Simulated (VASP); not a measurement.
Input of a VASP 6.6.1 run:

INCAR

```
SYSTEM = CsI
PREC = Accurate
ENCUT = 500
EDIFF = 1E-7
ISMEAR = 0
SIGMA = 0.01
LREAL = .False.
LASPH = .True.
NELM = 120
ALGO = Normal
ISIF = 3
LWAVE = .False.
LCHARG = .False.
GGA = PS
IBRION = 2
NSW = 80
EDIFFG = -0.001
PSTRESS = 400.0
GGA_COMPAT = .False.
NELMIN = 4
```

The input KPOINTS:

```
Automatic mesh
0
Gamma
  6 6 6
  0 0 0
```

Contents of POSCAR:

```
CsI
1.0
    4.5070983244      0.0000000000      0.0000000000
    0.0000000000      4.5070983244      0.0000000000
    0.0000000000      0.0000000000      4.5070983244
Cs I
1 1
Direct
    0.0000000000      0.0000000000      0.0000000000
    0.5000000000      0.5000000000      0.5000000000
```

Potentials or basis: VASP PAW PBE potentials, release 64 (Cs_sv, I).

Launch:

```console
$ cat potpaw_PBE.64/Cs_sv/POTCAR potpaw_PBE.64/I/POTCAR > POTCAR
$ mpirun -np 1 vasp_std > vasp.out
```

Task: Predict the relaxed cell.

Result: a = 3.663 Å, b = 3.663 Å, c = 3.663 Å, α = 90.00°, β = 90.00°, γ = 90.00°.

Task: Estimate the space group after relaxing (to 0.05 Å).

Result: Pm-3m (No. 221).

The path:
| step | energy change (eV) | largest force (eV/Å) | pressure (GPa) | volume (Å³) |
| --- | --- | --- | --- | --- |
| 1 | 0.0000 | 0.0000 | 0.05 | 91.56 |
| 2 | 257.1291 | 0.0000 | 9824.10 | 8.30 |
| 3 | 0.0228 | 0.0000 | 1.18 | 85.19 |
| 4 | 0.0836 | 0.0000 | 2.59 | 79.91 |
| 5 | 5.5009 | 0.0000 | 74.82 | 41.59 |
| 6 | 2.1773 | 0.0000 | 30.94 | 52.30 |
| 7 | 2.7832 | 0.0000 | 38.87 | 49.50 |
| 8 | 2.9509 | 0.0000 | 41.09 | 48.83 |
| 9 | 2.6992 | 0.0000 | 37.76 | 49.85 |
| 10 | 2.8686 | 0.0000 | 40.00 | 49.16 |

Caveat: the cell is relaxed towards a set pressure, so the enthalpy falls and the energy may rise; the volume moved by over 15 % at a fixed basis, so the end points are rough; the PAW data sets were made with another functional, which shifts forces and pressure a little.

Time and hardware: the PBEsol cell relaxation behind this (2 atoms in its input) needed 3.7 min of wall time on one MPI rank of Intel Xeon 6975P-C. The host was shared, so the time is rough.
